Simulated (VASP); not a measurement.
Set up this calculation in VASP 6.6.1, as the native input.

| Item | Value |
| --- | --- |
| Task | single point |
| Functional | PBEsol |
| Potentials or basis | VASP PAW PBE potentials, release 64 (N, Al) |
| Cutoff | 640 eV |
| k mesh | 9 × 9 × 1 |
| Occupations | gaussian, width 0.05 eV |
| Spin | no spin polarisation |
| Dipole correction | yes |
| Second try | not_converged |
| Further INCAR settings | ALGO = Normal; EDIFF = 1e-06; NBANDS = 36; AMIX = 0.1; BMIX = 0.0001; NELMDL = -8 |

The structure of AlN lies in POSCAR:

```
AlN
1.0
    3.1136926466      0.0000000000      0.0000000000
   -1.5568463233      2.6965369316      0.0000000000
    0.0000000000      0.0000000000     28.0466650089
N Al
6 6
Direct
    0.3333333333      0.6666666667      0.2674114729
    0.6666666667      0.3333333333      0.3562529901
    0.3333333333      0.6666666667      0.4450945074
    0.6666666667      0.3333333333      0.5339360246
    0.3333333333      0.6666666667      0.6227775418
    0.6666666667      0.3333333333      0.7116190591
    0.6666666667      0.3333333333      0.2883809409
    0.3333333333      0.6666666667      0.3772224582
    0.6666666667      0.3333333333      0.4660639754
    0.3333333333      0.6666666667      0.5549054926
    0.6666666667      0.3333333333      0.6437470099
    0.3333333333      0.6666666667      0.7325885271
```

These files were run (other wordings do the same):

INCAR

```
SYSTEM = AlN
  PREC = Accurate
  ENCUT = 640
  EDIFF = 1E-6
  ISMEAR = 0
  SIGMA = 0.05
  LREAL = .FALSE.
  LASPH = .TRUE.
  NELM = 300
  ALGO = Normal
  ISIF = 2
  LWAVE = .FALSE.
  LCHARG = .FALSE.
  LDIPOL = .TRUE.
  IDIPOL = 3
  DIPOL = 0.5 0.5 0.500
  GGA = PS
  NBANDS = 36
  GGA_COMPAT = .FALSE.
  NELMDL = -8
  AMIX = 0.1
  BMIX = 1E-4
  AMIX_MAG = 0.4
  BMIX_MAG = 1E-4
  KPAR = 4
```

KPOINTS

```
Automatic mesh
0
G
  9 9 1
  0 0 0
```

Potentials or basis: VASP PAW PBE potentials, release 64 (N, Al).

The run is started by

```console
$ cat potpaw_PBE.64/N/POTCAR potpaw_PBE.64/Al/POTCAR > POTCAR
$ mpirun -np 4 vasp_std > vasp.out
```

Results of the run:

* Largest force: 2.023 eV/Å
* Band gap on the k mesh: zero (bands 24 and 25 overlap by 0.30 eV)

Caveat: the PAW data sets were made with another functional, which shifts forces and pressure a little.

Wall time 7.3 min on 4 MPI ranks on Intel(R) Xeon(R) Platinum 8488C (Sapphire Rapids), on a shared host, peak memory 0.49 GiB a rank.
